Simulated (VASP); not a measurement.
**Br: single point with LDA**

Crystal: Br.

```
CELL_PARAMETERS angstrom
3.00312 0.00000 0.00000
0.00000 3.00312 0.00000
0.00000 0.00000 3.00312
ATOMIC_POSITIONS crystal
Br 0.00000 0.00000 0.00000
```

```
Program                : VASP 6.6.1
Task                   : single point
Functional             : LDA
Potentials or basis    : VASP PAW LDA potentials, release 64 (Br)
Cutoff                 : 500 eV
k mesh                 : 12 × 12 × 12
Occupations            : fermi-dirac, width 0.05 eV
Spin                   : no spin polarisation
Dipole correction      : no
Further INCAR settings : ALGO = Normal; EDIFF = 1e-06; NBANDS = 10
```

The pressure is -0.8 GPa and the band gap on the k mesh is zero (an odd number of electrons rules out a gap without spin polarisation).

Levels at points of the mesh, in eV from the Fermi level:
| k point | band 1 | band 2 | band 3 | band 4 | band 5 | band 6 | band 7 | band 8 | band 9 |
| --- | --- | --- | --- | --- | --- | --- | --- | --- | --- |
| (0.00, 0.00, 0.00) | -16.28 | -0.18 | -0.18 | -0.18 | 6.19 | 8.53 | 8.53 | 20.30 | 20.30 |
| (0.50, 0.00, 0.00) | -15.17 | -5.73 | 0.58 | 0.58 | 9.73 | 10.27 | 11.45 | 13.47 | 13.47 |
| (0.50, 0.50, 0.00) | -14.12 | -4.47 | -4.47 | 1.27 | 4.54 | 12.05 | 15.20 | 15.20 | 15.93 |
| (0.50, 0.50, 0.50) | -13.11 | -3.41 | -3.41 | -3.41 | 7.02 | 7.02 | 7.02 | 10.97 | 25.37 |

Run time: 5.5 s on 1 thread of Intel Xeon 8481C, on a shared host, peak memory 0.13 GiB.

Caveat: an odd number of electrons without spin polarisation forces a metal; a magnetic or distorted state may lie lower.
